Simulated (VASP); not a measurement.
Write the native input for VASP 6.6.1 that does the following.

```yaml
Task: single point
Functional: PBEsol
Dispersion: D4
Potentials_or_basis: VASP PAW PBE potentials, release 64 (Se, W_sv)
Cutoff: 400 eV
k_mesh: 12 × 12 × 1
Occupations: gaussian, width 0.04 eV
Spin: no spin polarisation
Dipole_correction: yes
Further_INCAR_settings: ALGO = Normal; EDIFF = 1e-06; NBANDS = 20; NELMDL = -8
```

The structure of WSe2 lies in POSCAR:

```
WSe2
1.0
    3.3562574166      0.0000000000      0.0000000000
   -1.6781287083      2.9066041844      0.0000000000
    0.0000000000      0.0000000000     21.5600000000
Se W
2 1
Direct
    0.6666666667      0.3333333333      0.3502671930
    0.6666666667      0.3333333333      0.5022676583
    0.3333333333      0.6666666667      0.4262646909
```

These files were run (other wordings do the same):

INCAR

```
SYSTEM = WSe2
  ALGO = Normal
  DIPOL = 0.5 0.5 0.426
  EDIFF = 1E-6
  ENCUT = 400
  GGA = PS
  GGA_COMPAT = .False.
  IDIPOL = 3
  ISIF = 2
  ISMEAR = 0
  IVDW = 13
  LASPH = .True.
  LCHARG = .True.
  LDIPOL = .True.
  LELF = .True.
  LREAL = .False.
  LVACPOTAV = .True.
  LVHAR = .True.
  LWAVE = .False.
  NBANDS = 20
  NELM = 120
  NELMDL = -8
  PREC = Accurate
  SIGMA = 0.04
```

KPOINTS

```
k-points
0
Gamma
  12 12 1
  0 0 0
```

Potentials or basis: VASP PAW PBE potentials, release 64 (Se, W_sv).

Command:

```sh
$ cat potpaw_PBE.64/Se/POTCAR potpaw_PBE.64/W_sv/POTCAR > POTCAR
$ mpirun -np 1 vasp_std > vasp.out
```

Results of the run:

The largest force is 0.054 eV/Å and the band gap on the k mesh is 1.36 eV. The dispersion energy per atom is -0.183 eV.

Caveat: the PAW data sets were made with another functional, which shifts forces and pressure a little; spin-orbit coupling is left out, which moves the levels of the heavy elements.

Wall time 2.8 min on 1 thread of Intel Xeon 8259CL, on a shared host, peak memory 0.29 GiB.
